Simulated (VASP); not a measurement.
# TiN (Fm-3m) in VASP: single point with LDA

Aim: the single point of TiN with LDA.

Program: VASP 6.6.1. These are calculated values, not measurements. Logs are shortened: lines on timing, memory, paths and dates and some standing lists are left out, and cuts for length are marked.

## (1) The cell of the first run

The structure is cubic, space group Fm-3m (No. 225). The conventional cell has a = 4.172 Å, b = 4.172 Å, c = 4.172 Å, α = 90.00°, β = 90.00°, γ = 90.00°. Within 2.8 Å of Ti (site symmetry m-3m) lie 6 N at 2.09 Å. Within 2.8 Å of N (site symmetry m-3m) lie 6 Ti at 2.09 Å.

## (2) Single point, LDA

The input, INCAR:

```
PREC = Accurate
ENCUT = 1330
EDIFF = 1E-6
ISMEAR = 0
SIGMA = 0.1
LREAL = False
LASPH = True
NELM = 120
ALGO = Normal
ISIF = 2
LWAVE = False
LCHARG = False
GGA = CA
NBANDS = 16
GGA_COMPAT = False
```

The input, KPOINTS:

```
Automatic mesh
0
Gamma
  18 18 18
```

The input, POSCAR:

```
TiN
1.0
    0.0000000000      2.0858878533      2.0858878533
    2.0858878533      0.0000000000      2.0858878533
    2.0858878533      2.0858878533      0.0000000000
Ti N
1 1
Direct
    0.0000000000      0.0000000000      0.0000000000
    0.5000000000      0.5000000000      0.5000000000
```

Potentials or basis: VASP PAW LDA potentials, release 64 (Ti_sv, N_h).

Run with:

```bash
cat potpaw_LDA.64/Ti_sv/POTCAR potpaw_LDA.64/N_h/POTCAR > POTCAR
mpirun -np 1 vasp_std > vasp.out
```

OUTCAR:

```text
PREC = Accurate
   ENCUT = 1330
   EDIFF = 1E-6
   ISMEAR = 0
   LREAL = False
   LASPH = True
   NELM = 120
   ISIF = 2
   GGA = CA

 ion  position               nearest neighbor table
   1  0.000  0.000  0.000-   2 2.09   2 2.09   2 2.09   2 2.09   2 2.09   2 2.09
   2  0.500  0.500  0.500-   1 2.09   1 2.09   1 2.09   1 2.09   1 2.09   1 2.09

  LATTYP: Found a face centered cubic cell.
 ALAT       =     4.1717757066

  Lattice vectors:

 A1 = (   0.0000000000,   2.0858878533,   2.0858878533)
 A2 = (   2.0858878533,   0.0000000000,   2.0858878533)
 A3 = (   2.0858878533,   2.0858878533,   0.0000000000)

Analysis of symmetry for initial positions (statically):
=====================================================================
 Subroutine PRICEL returns:
 Original cell was already a primitive cell.

 Routine SETGRP: Setting up the symmetry group for a
 face centered cubic supercell.

 Subroutine GETGRP returns: Found 48 space group operations
 (whereof 48 operations were pure point group operations)
 out of a pool of 48 trial point group operations.

The static configuration has the point symmetry O_h .

Analysis of symmetry for dynamics (positions and initial velocities):
=====================================================================
 Subroutine PRICEL returns:
 Original cell was already a primitive cell.

 Routine SETGRP: Setting up the symmetry group for a
 face centered cubic supercell.

 Subroutine GETGRP returns: Found 48 space group operations
 (whereof 48 operations were pure point group operations)
 out of a pool of 48 trial point group operations.

The dynamic configuration has the point symmetry O_h .

 Subroutine INISYM returns: Found 48 space group operations
 (whereof 48 operations are pure point group operations),
 and found     1 'primitive' translations

----------------------------------------------------------------------------------------

                                     Primitive cell

  volume of cell :      18.1511

  direct lattice vectors                    reciprocal lattice vectors
     0.000000000  2.085887853  2.085887853    -0.239706080  0.239706080  0.239706080
     2.085887853  0.000000000  2.085887853     0.239706080 -0.239706080  0.239706080
     2.085887853  2.085887853  0.000000000     0.239706080  0.239706080 -0.239706080

  length of vectors
     2.949890892  2.949890892  2.949890892     0.415183109  0.415183109  0.415183109

  position of ions in fractional coordinates (direct lattice)
     0.000000000  0.000000000  0.000000000
     0.500000000  0.500000000  0.500000000
[... 78 lines left out ...]
   LREAL  =      F    real-space projection
   EDIFFG = 0.1E-04   stopping-criterion for IOM
   NSW    =      0    number of steps for IOM
   IBRION =     -1    ionic relax: 0-MD 1-quasi-New 2-CG
   NFREE  =      0    steps in history (QN), initial steepest desc. (CG)
   ISIF   =      2    stress and relaxation
   ISYM   =      2    0-nonsym 1-usesym 2-fastsym
   POTIM  = 0.5000    time-step for ionic-motion
   TEBEG  =    0.0;   TEEND  =   0.0 temperature during run
   PSTRESS=    0.0 pullay stress
   NELECT =      17.0000    total number of electrons
   NUPDOWN=      -1.0000    fix difference up-down
   EMIN   =  10.00;   EMAX   =-10.00  energy-range for DOS
   EFERMI =   0.00;   METHOD = LEGACY
   ISMEAR =     0;   SIGMA  =   0.10  broadening in eV -4-tet -1-fermi 0-gaus
   EFERMI_NEDOS =   21; number of points for ismear=-14 and -15
   IALGO  =     38    algorithm
   IMIX   =      4    mixing-type and parameters
     AMIX     =   0.40;   BMIX     =  1.00
     AMIX_MAG =   1.60;   BMIX_MAG =  1.00
  volume/ion in A,a.u.               =       9.08        61.24
  Fermi-wavevector in a.u.,A,eV,Ry     =   1.601733  3.026837 34.906418  2.565549
  Thomas-Fermi vector in A             =   2.698665
   LORBIT       =      0    0 simple, 1 ext, 2 COOP (PROOUT), +10 PAW based schemes
   GGA     = CA    functional components
   LHFCALC =     F    Hartree Fock is set to
   AEXX    =    0.0000 exact exchange contribution
   IVDW    =     0    specifies the selected vdW correction
   LEPSILON=     F    determine dielectric tensor
   LRPA    =     F    only Hartree local field effects (RPA)
 non-spin polarized calculation
 Gauss-broadening in eV      SIGMA  =   0.10
  energy-cutoff  :     1330.00
  volume of cell :       18.15
 maximum number of plane-waves:      2017
   NGX = 17   NGY = 17   NGZ = 17

 number of electron      17.0000000 magnetization

 Free energy of the ion-electron system (eV)
  ---------------------------------------------------
  ext. energy  EPLUGINS =         0.00000000
  ---------------------------------------------------
  free energy    TOTEN  =       -21.67759787 eV

  energy without entropy =      -21.67374705  energy(sigma->0) =      -21.67567246

 E-fermi :  12.2488     XC(G=0): -13.6653

 val. band max:       12.2135653506   @ k =   0.5000   0.2222   0.0000
 cond. band min:      12.2559486103   @ k =   0.1111   0.0556   0.0000
 fundamental gap:      0.0423832596
 Fermi energy:        12.2488222929

 k-point     1 :       0.0000    0.0000    0.0000
  band No.  band energies     occupation
      1     -44.8188      2.00000
      2     -21.1340      2.00000
      3     -21.1340      2.00000
      4     -21.1340      2.00000
      5      -4.8775      2.00000
      6      10.1940      2.00000
[... 433 lines left out ...]
      3     -21.1928      2.00000
      4     -21.1553      2.00000
      5      -3.7250      2.00000
      6       6.6334      2.00000
[... 8 lines left out ...]
     15      25.6446      0.00000
     16      29.8916      0.00000

 [... further k-points ...]

------------------------ aborting loop because EDIFF is reached ----------------------------------------

  FORCE on cell =-STRESS in cart. coord.  units (eV):
  Direction    XX          YY          ZZ          XY          YZ          ZX
  --------------------------------------------------------------------------------------
  -------------------------------------------------------------------------------------
  Total        0.1062265      0.1062265      0.1062265     -0.0000000      0.0000000      0.0000000
  in kB        9.3764986      9.3764986      9.3764986     -0.0000000      0.0000000      0.0000000
  external PRESSURE =       9.3764986 kB  Pullay stress =       0.0000000 kB

 VOLUME and BASIS-vectors are now :
 -----------------------------------------------------------------------------
  energy-cutoff  :     1330.00
  volume of cell :       18.15
      direct lattice vectors                 reciprocal lattice vectors
     0.000000000  2.085887853  2.085887853    -0.239706080  0.239706080  0.239706080
     2.085887853  0.000000000  2.085887853     0.239706080 -0.239706080  0.239706080
     2.085887853  2.085887853  0.000000000     0.239706080  0.239706080 -0.239706080

 POSITION                                       TOTAL-FORCE (eV/Angst)
 -----------------------------------------------------------------------------------
      0.00000      0.00000      0.00000         0.000000     -0.000000      0.000000
      2.08589      2.08589      2.08589        -0.000000      0.000000     -0.000000
 -----------------------------------------------------------------------------------
    total drift:                                0.000000      0.000000      0.000000

  FREE ENERGIE OF THE ION-ELECTRON SYSTEM (eV)
  ---------------------------------------------------
  free  energy   TOTEN  =       -21.6775978657 eV

  energy  without entropy=      -21.6737470494  energy(sigma->0) =      -21.67567246
```

stdout:

```text
POSCAR found type information on POSCAR TiN
 POSCAR found :  2 types and       2 ions
 scaLAPACK will be used
 LDA part: xc-table for (Slater(with rela. corr.)+CA(PZ))
 , standard interpolation
 POSCAR, INCAR and KPOINTS ok, starting setup
 FFT: planning ... GRIDC
 FFT: planning ... GRID_SOFT
 FFT: planning ... GRID
 WAVECAR not read
 entering main loop
```

It took 3.5 min on 1 thread of Intel Xeon Platinum 8488C (Sapphire Rapids), shared host; peak memory 0.35 GiB.

What came out:

| Item | Value |
| --- | --- |
| Free energy | -21.6776 eV |
| Pressure | 0.9 GPa |
| Band gap on the k mesh | zero (an odd number of electrons rules out a gap without spin polarisation) |

Levels at points of the mesh, in eV from the Fermi level:
```csv
k point,band 6,band 7,band 8,band 9,band 10,band 11,band 12,band 13
"(0.00, 0.00, 0.00)",-2.05,-2.05,-2.05,-0.68,-0.68,-0.68,0.61,0.61
"(0.50, 0.00, 0.00)",-8.36,-5.73,-5.73,1.83,1.83,2.57,6.16,6.16
"(0.50, 0.50, 0.00)",-5.87,-3.32,-3.24,-3.24,1.77,2.60,2.60,4.07
```

Caveat: an odd number of electrons without spin polarisation forces a metal; a magnetic or distorted state may lie lower.

The gap in the log of VASP goes by the Fermi energy; the results here count the filled bands.